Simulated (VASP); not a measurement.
# HfTi2Ge3 (Cmmm) in VASP: single point with PBE

Aim: the single point of HfTi2Ge3 with PBE.

Everything below comes from runs of VASP 6.6.1. Logs are shortened: lines on timing, memory, paths and dates and some standing lists are left out, and cuts for length are marked.

### Step 1. The cell of the first run

It takes space group Cmmm (No. 65, orthorhombic). Conventional cell: a = 5.031 Å, b = 15.121 Å, c = 2.983 Å, α = 90.00°, β = 90.00°, γ = 90.00°. Hf (site symmetry mmm) has 8 Ge at 2.90 to 2.92 Å and 2 Hf at 2.98 Å within 3.8 Å. Ti (site symmetry m2m) has 4 Ge at 2.51 to 2.57 Å and 2 Ti at 2.98 Å within 3.3 Å. Within 3.3 Å of Ge (site symmetry m2m) lie 3 Ti at 2.52 to 2.57 Å and 2 Hf at 2.90 Å and 2 Ge at 2.98 Å. Within 3.3 Å of Ge (site symmetry mmm) lie 2 Ti at 2.51 Å and 4 Hf at 2.92 Å and 2 Ge at 2.98 Å.

### Step 2. Single point, PBE

Input file INCAR:

```
SYSTEM = HfTi2Ge3
  ALGO = Normal
  EDIFF = 1E-6
  ENCUT = 500
  GGA = PE
  GGA_COMPAT = .False.
  ISIF = 2
  ISMEAR = 0
  LASPH = .True.
  LCHARG = .True.
  LELF = .True.
  LREAL = .False.
  LVHAR = .True.
  LWAVE = .False.
  NBANDS = 47
  NELM = 120
  PREC = Accurate
  SIGMA = 0.2
```

Input file KPOINTS:

```
k-points
0
Gamma
  4 4 4
  0 0 0
```

Input file POSCAR:

```
HfTi2Ge3
1.0
    2.5156570367     -7.5605061968      0.0000000000
    2.5156570367      7.5605061968      0.0000000000
    0.0000000000      0.0000000000      2.9828463553
Hf Ti Ge
1 2 3
Direct
    0.0000000000      0.0000000000      0.5000000000
    0.6661609095      0.3338390905      0.0000000000
    0.3338390905      0.6661609095      0.0000000000
    0.1641322770      0.8358677230      0.0000000000
    0.8358677230      0.1641322770      0.0000000000
    0.5000000000      0.5000000000      0.0000000000
```

Potentials or basis: VASP PAW PBE potentials, release 64 (Hf_pv, Ti_sv, Ge_d).

On the command line:

```bash
> cat potpaw_PBE.64/Hf_pv/POTCAR potpaw_PBE.64/Ti_sv/POTCAR potpaw_PBE.64/Ge_d/POTCAR > POTCAR
> mpirun -np 1 vasp_std > vasp.out
```

OUTCAR:

```text
SYSTEM = HfTi2Ge3
   EDIFF = 1E-6
   ENCUT = 500
   GGA = PE
   ISIF = 2
   ISMEAR = 0
   LASPH = .True.
   LREAL = .False.
   NELM = 120
   PREC = Accurate

 ion  position               nearest neighbor table
   1  0.000  0.000  0.500-   4 2.90   5 2.90   4 2.90   5 2.90   6 2.92   6 2.92   6 2.92   6 2.92

   2  0.666  0.334  0.000-   6 2.51   4 2.52   4 2.52   5 2.57
   3  0.334  0.666  0.000-   6 2.51   5 2.52   5 2.52   4 2.57
   4  0.164  0.836  0.000-   2 2.52   2 2.52   3 2.57   1 2.90   1 2.90
   5  0.836  0.164  0.000-   3 2.52   3 2.52   2 2.57   1 2.90   1 2.90
   6  0.500  0.500  0.000-   2 2.51   3 2.51   1 2.92   1 2.92   1 2.92   1 2.92

  LATTYP: Found a base centered orthorhombic cell.
 ALAT       =     5.0313140734
 B/A-ratio  =     3.0053803386
 C/A-ratio  =     0.5928563218

  Lattice vectors:

 A1 = (   2.5156570367,  -7.5605061968,   0.0000000000)
 A2 = (   2.5156570367,   7.5605061968,   0.0000000000)
 A3 = (   0.0000000000,   0.0000000000,   2.9828463553)

Analysis of symmetry for initial positions (statically):
=====================================================================
 Subroutine PRICEL returns:
 Original cell was already a primitive cell.

 Routine SETGRP: Setting up the symmetry group for a
 base centered orthorhombic supercell.

 Subroutine GETGRP returns: Found  8 space group operations
 (whereof  8 operations were pure point group operations)
 out of a pool of  8 trial point group operations.

The static configuration has the point symmetry D_2h.

Analysis of symmetry for dynamics (positions and initial velocities):
=====================================================================
 Subroutine PRICEL returns:
 Original cell was already a primitive cell.

 Routine SETGRP: Setting up the symmetry group for a
 base centered orthorhombic supercell.

 Subroutine GETGRP returns: Found  8 space group operations
 (whereof  8 operations were pure point group operations)
 out of a pool of  8 trial point group operations.

The dynamic configuration has the point symmetry D_2h.

 Subroutine INISYM returns: Found  8 space group operations
 (whereof  8 operations are pure point group operations),
 and found     1 'primitive' translations

[... 98 lines left out ...]
   EDIFF  = 0.1E-05   stopping-criterion for ELM
   LREAL  =      F    real-space projection
   EDIFFG = 0.1E-04   stopping-criterion for IOM
   NSW    =      0    number of steps for IOM
   IBRION =     -1    ionic relax: 0-MD 1-quasi-New 2-CG
   NFREE  =      0    steps in history (QN), initial steepest desc. (CG)
   ISIF   =      2    stress and relaxation
   ISYM   =      2    0-nonsym 1-usesym 2-fastsym
   POTIM  = 0.5000    time-step for ionic-motion
   TEBEG  =    0.0;   TEEND  =   0.0 temperature during run
   PSTRESS=    0.0 pullay stress
   NELECT =      76.0000    total number of electrons
   NUPDOWN=      -1.0000    fix difference up-down
   EMIN   =  10.00;   EMAX   =-10.00  energy-range for DOS
   EFERMI =   0.00;   METHOD = LEGACY
   ISMEAR =     0;   SIGMA  =   0.20  broadening in eV -4-tet -1-fermi 0-gaus
   EFERMI_NEDOS =   21; number of points for ismear=-14 and -15
   IALGO  =     38    algorithm
   IMIX   =      4    mixing-type and parameters
     AMIX     =   0.40;   BMIX     =  1.00
     AMIX_MAG =   1.60;   BMIX_MAG =  1.00
  volume/ion in A,a.u.               =      18.91       127.62
  Fermi-wavevector in a.u.,A,eV,Ry     =   1.432380  2.706806 27.915249  2.051713
  Thomas-Fermi vector in A             =   2.552014
   LORBIT       =      0    0 simple, 1 ext, 2 COOP (PROOUT), +10 PAW based schemes
   GGA     = PE    functional components
   LHFCALC =     F    Hartree Fock is set to
   AEXX    =    0.0000 exact exchange contribution
   IVDW    =     0    specifies the selected vdW correction
   LEPSILON=     F    determine dielectric tensor
   LRPA    =     F    only Hartree local field effects (RPA)
 non-spin polarized calculation
 Gauss-broadening in eV      SIGMA  =   0.20
  energy-cutoff  :      500.00
  volume of cell :      113.47
 maximum number of plane-waves:      2921
 NGX is ok and might be reduce to    60
   NGX = 29   NGY = 29   NGZ = 11

 number of electron      75.9999994 magnetization

 Free energy of the ion-electron system (eV)
  ---------------------------------------------------
  ext. energy  EPLUGINS =         0.00000000
  ---------------------------------------------------
  free energy    TOTEN  =       -39.86919761 eV

  energy without entropy =      -39.81214473  energy(sigma->0) =      -39.84067117

 E-fermi :   6.7421     XC(G=0): -11.2708

 val. band max:        6.6377102463   @ k =   0.2500   0.0000   0.5000
 cond. band min:       6.7857833196   @ k =   0.5000   0.2500   0.5000
 fundamental gap:      0.1480730733
 Fermi energy:         6.7421028063

 k-point     1 :       0.0000    0.0000    0.0000
  band No.  band energies     occupation
      1     -50.1695      2.00000
      2     -50.1662      2.00000
      3     -26.4474      2.00000
      4     -26.4460      2.00000
      5     -26.4216      2.00000
      6     -26.4178      2.00000
[... 1039 lines left out ...]
     46       9.2534      0.00000
     47       9.6328      0.00000

------------------------ aborting loop because EDIFF is reached ----------------------------------------

  FORCE on cell =-STRESS in cart. coord.  units (eV):
  Direction    XX          YY          ZZ          XY          YZ          ZX
  --------------------------------------------------------------------------------------
  -------------------------------------------------------------------------------------
  Total       -0.1189901     -0.0845432     -0.2259225      0.0000000      0.0000000      0.0000000
  in kB       -1.6801888     -1.1937848     -3.1901195      0.0000000      0.0000000      0.0000000
  external PRESSURE =      -2.0213644 kB  Pullay stress =       0.0000000 kB

 VOLUME and BASIS-vectors are now :
 -----------------------------------------------------------------------------
  energy-cutoff  :      500.00
  volume of cell :      113.47
      direct lattice vectors                 reciprocal lattice vectors
     2.515657037 -7.560506197  0.000000000     0.198755233 -0.066133138  0.000000000
     2.515657037  7.560506197  0.000000000     0.198755233  0.066133138  0.000000000
     0.000000000  0.000000000  2.982846355     0.000000000  0.000000000  0.335250255

 POSITION                                       TOTAL-FORCE (eV/Angst)
 -----------------------------------------------------------------------------------
      0.00000      0.00000      1.49142         0.000000     -0.000000      0.000000
      2.51566     -2.51252      0.00000         0.000000      0.005300      0.000000
      2.51566      2.51252      0.00000         0.000000     -0.005300      0.000000
      2.51566      5.07866      0.00000         0.000000      0.007182     -0.000000
      2.51566     -5.07866      0.00000         0.000000     -0.007182      0.000000
      2.51566      0.00000      0.00000         0.000000     -0.000000      0.000000
 -----------------------------------------------------------------------------------
    total drift:                                0.000000      0.000000      0.000000

  FREE ENERGIE OF THE ION-ELECTRON SYSTEM (eV)
  ---------------------------------------------------
  free  energy   TOTEN  =       -39.8691976067 eV

  energy  without entropy=      -39.8121447301  energy(sigma->0) =      -39.84067117
```

stdout:

```text
POSCAR found type information on POSCAR HfTiGe
 POSCAR found :  3 types and       6 ions
 scaLAPACK will be used
 LDA part: xc-table for (Slater+PW92), standard interpolation
 POSCAR, INCAR and KPOINTS ok, starting setup
 FFT: planning ... GRIDC
 FFT: planning ... GRID_SOFT
 FFT: planning ... GRID
 WAVECAR not read
 entering main loop
```

Wall time 64 s (1 thread of Intel Xeon 6975P-C (Granite Rapids), shared host); peak memory 0.33 GiB.

What came out:

* Free energy: -39.8692 eV
* Pressure: -0.2 GPa
* Largest force: 0.007 eV/Å
* Band gap on the k mesh: zero (band 38 reaches 7.61 eV, above the bottom of band 39 at 6.40 eV)

Forces on the atoms (eV/Å):
```
Hf   0.000  0.000  0.000
Ti   0.000  0.005  0.000
Ti   0.000 -0.005  0.000
Ge   0.000  0.007  0.000
Ge   0.000 -0.007  0.000
Ge   0.000  0.000  0.000
```

Caveat: the k points lie up to 0.53 Å⁻¹ apart; spin-orbit coupling is left out, which moves the levels of the heavy elements.
